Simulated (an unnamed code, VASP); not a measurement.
## One calculation of InAs, two programs

Contents of POSCAR:

```
InAs
1.0
    0.0000000000      3.0891073378      3.0545904655
    3.0891073378      0.0000000000      3.0545904655
    3.0891073378      3.0891073378      0.0000000000
In As
1 1
Direct
    0.0000000000      0.0000000000      0.0000000000
    0.2500000000      0.2500000000      0.2500000000
```

File INCAR.step1:

```
PREC = Accurate
ENCUT = 520
EDIFF = 1E-5
ISMEAR = -1
SIGMA = 0.02
LREAL = F
LASPH = T
NELM = 100
ALGO = Normal
ISIF = 2
LWAVE = T
LCHARG = F
GGA = PE
NBANDS = 16
KPAR = 2
```

File INCAR.step2:

```
PREC = Accurate
ENCUT = 520
EDIFF = 1E-6
ISMEAR = -1
SIGMA = 0.02
LREAL = F
LASPH = T
NELM = 100
ALGO = Normal
ISIF = 2
LWAVE = F
LCHARG = F
GGA = PE
LHFCALC = T
HFSCREEN = 0.2079
PRECFOCK = Normal
ISTART = 1
NBANDS = 16
KPAR = 2
```

File KPOINTS:

```
regular mesh
0
Gamma
  6 6 6
```

Input for the unnamed code:

```yaml
crystal:
  lattice:
    - [0.0, 3.0891073378, 3.0545904655]
    - [3.0891073378, 0.0, 3.0545904655]
    - [3.0891073378, 3.0891073378, 0.0]
  atoms:
    - { symbol: In, position: [0.0, 0.0, 0.0] }
    - { symbol: As, position: [0.25, 0.25, 0.25] }
kpoints:
  mp_grid: { grid: [6, 6, 6] }
  band_path:
    path:
      - [0.0, 0.0, 0.0]
      - [-0.5, -0.5, 0.0]
      - [-0.375, -0.375, 0.25]
      - [-0.375, 0.0, 0.375]
      - [0.0, 0.0, 0.5]
      - [-0.5, -0.25, 0.25]
    npoints: 1
hamiltonian:
  xc: hse06
scf:
  occupations: { method: fermi_dirac, width: 0.02 }
  n_extra_bands: 4
output:
  forces: true
  stress: true
  eigenvalues: true
```

Change from the starting cell: biaxial_xy strain +1.1%.

Alike in both runs: task single point; functional HSE06; k mesh 6 × 6 × 6; occupations fermi-dirac, width 0.02 eV; no spin polarisation.

|  | VASP | unnamed code |
| --- | --- | --- |
| version | VASP 6.6.1 | unnamed code |
| potentials or method | VASP PAW PBE potentials, release 64 (In_d, As) | plane waves, PAW |
| plane-wave cutoff (eV) | 520 | 420 |
| valence electrons in the cell | 18 | 28 |

```csv
,VASP,unnamed code,unnamed code less VASP
pressure (GPa),-1.5,-1.3,+0.19
"traceless stress, the component that is largest in VASP (GPa)",0.30,0.30,-0.001
```

The functional is the same, so the differences come from potentials, cutoffs and numerics. VASP's potentials hold 18 valence electrons a cell and the unnamed code's 28, so a difference there can come from the potentials and not from the codes. The unnamed code's warnings: stress exchange threshold loose, stress scf threshold loose.
